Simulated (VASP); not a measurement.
TiCo, 2 atoms in the cell. It takes space group Pm-3m (No. 221, cubic). Conventional cell: a = 2.970 Å, b = 2.970 Å, c = 2.970 Å, α = 90.00°, β = 90.00°, γ = 90.00°. Within 3.4 Å of Co (site symmetry m-3m) lie 8 Ti at 2.57 Å and 6 Co at 2.97 Å. Ti (site symmetry m-3m) has 8 Co at 2.57 Å and 6 Ti at 2.97 Å within 3.4 Å. 

* Program: VASP 6.6.1
* Task: single point
* Functional: r2SCAN
* Potentials or basis: VASP PAW PBE potentials, release 64 (Co, Ti_sv)
* Cutoff: 660 eV
* k mesh: 11 × 11 × 11
* Occupations: methfessel-paxton, width 0.0623 eV
* Spin: no spin polarisation
* Dipole correction: no
* Further INCAR settings: ALGO = Normal; EDIFF = 1e-06; NBANDS = 18

Potentials or basis: VASP PAW PBE potentials, release 64 (Co, Ti_sv).

Command:

```console
$ cat potpaw_PBE.64/Co/POTCAR potpaw_PBE.64/Ti_sv/POTCAR > POTCAR
$ cp INCAR.step1 INCAR
$ mpirun -np 1 vasp_std > vasp.out
$ cp INCAR.step2 INCAR
$ mpirun -np 1 vasp_std > vasp.out
```

Hardware: 1 thread of Intel Xeon 8481C, with other jobs on the host.

Question: How long does it take, and how much memory?

Answer: It took 6.4 min on 1 thread of Intel Xeon 8481C (shared host), peak memory 0.19 GiB. Counts: k points 56.
